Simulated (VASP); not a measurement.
Here is a VASP 6.6.1 calculation.

Contents of INCAR:

```
SYSTEM = TiC18
ALGO     = Normal         ! electronic algorithm
AMIX     = 0.1          
AMIX_MAG = 0.4          
BMIX     = 1E-4         
BMIX_MAG = 1E-4         
EDIFF    = 1E-6           ! SCF threshold, eV
ENCUT    = 640            ! plane-wave cutoff, eV
GGA      = PE             ! functional
GGA_COMPAT= .FALSE.      
ISIF     = 2              ! what is computed and relaxed
ISMEAR   = -1             ! smearing method
ISPIN    = 2              ! spin polarisation
LASPH    = .TRUE.         ! aspherical terms in the spheres
LCHARG   = .TRUE.         ! write CHGCAR
LELF     = .TRUE.         ! ELF
LMAXMIX  = 4              ! l up to which the mixer works
LORBIT   = 11             ! projections on sites
LREAL    = .FALSE.        ! projectors in reciprocal space
LVHAR    = .TRUE.       
LWAVE    = .FALSE.        ! write WAVECAR
MAGMOM   = 0 0 0 0 0 0 0 0 0 0 0 0 0 0 0 0 0 0 1.52 ! initial moments
NBANDS   = 61             ! bands
NELM     = 300            ! most SCF steps
NELMDL   = -8           
PREC     = Accurate       ! precision mode
SIGMA    = 0.05           ! smearing width, eV
```

Contents of KPOINTS:

```
k-points
0
G
  2 2 1
  0 0 0
```

File POSCAR:

```
TiC18
1.0
    7.3980000000      0.0000000000      0.0000000000
   -3.6990000000      6.4068560000      0.0000000000
    0.0000000000      0.0000000000     11.0000000000
C Ti
18 1
Direct
   -0.0019557830     -0.0008704738      0.0924162727
    0.2209113772      0.1105618731      0.0902321818
    0.0001782798      0.3339623990      0.0922498182
    0.2211893135      0.4454197191      0.0924123636
    0.0001782926      0.6664309296      0.0922524545
    0.2211892924      0.7759838835      0.0924289091
    0.3326240835     -0.0011492376      0.0902566364
    0.5560470743      0.1105626535      0.0902731818
    0.3326234453      0.3339862797      0.0902242727
    0.5560477097      0.4456980148      0.0902408182
    0.3326467196      0.6664307735      0.0922490909
    0.5560221418      0.7781186279      0.0922517273
    0.6674799115     -0.0008709420      0.0924374545
    0.8884905035      0.1105868463      0.0922510909
    0.6677587675      0.3339854993      0.0902651818
    0.8906253982      0.4454200313      0.0924334545
    0.6674796832      0.6685652058      0.0924207273
    0.8884907248      0.7781187840      0.0922483636
    0.4442515589      1.2223138775      0.2568197273
```

Potentials or basis: VASP PAW PBE potentials, release 64 (C, Ti_sv).

Command:

```sh
$ cat potpaw_PBE.64/C/POTCAR potpaw_PBE.64/Ti_sv/POTCAR > POTCAR
$ mpirun -np 4 vasp_std > vasp.out
```

What does it give for the site moments?

C -0.00, +0.01 (each value once); Ti +1.79 μB.

What does it give for the net moment?

2.99 μB per cell.

Predict the largest force.

0.037 eV/Å.

Forces on the atoms (eV/Å):
```
C    0.005  0.003 -0.001
C   -0.008 -0.005 -0.005
C    0.000 -0.010  0.000
C    0.006 -0.003 -0.001
C   -0.009  0.005  0.000
C    0.000  0.006 -0.001
C    0.000 -0.009 -0.005
C    0.008 -0.005 -0.006
C   -0.009  0.005 -0.005
C    0.000  0.010 -0.005
C    0.009  0.005  0.000
C   -0.009 -0.005  0.000
C   -0.006  0.003 -0.001
C    0.000  0.010  0.000
C    0.008  0.005 -0.005
C   -0.006 -0.003 -0.001
C    0.000 -0.006 -0.001
C    0.009 -0.005  0.000
Ti   0.002 -0.001  0.037
```

Caveat: the k points lie up to 0.49 Å⁻¹ apart; there is no dipole correction, which matters where the two faces differ.

Cost: the PBE single point behind this (19 atoms in its input) took 20 min of wall time on 4 MPI ranks of Intel Xeon Platinum 8488C (Sapphire Rapids). The host was shared with other jobs, which can slow a run.
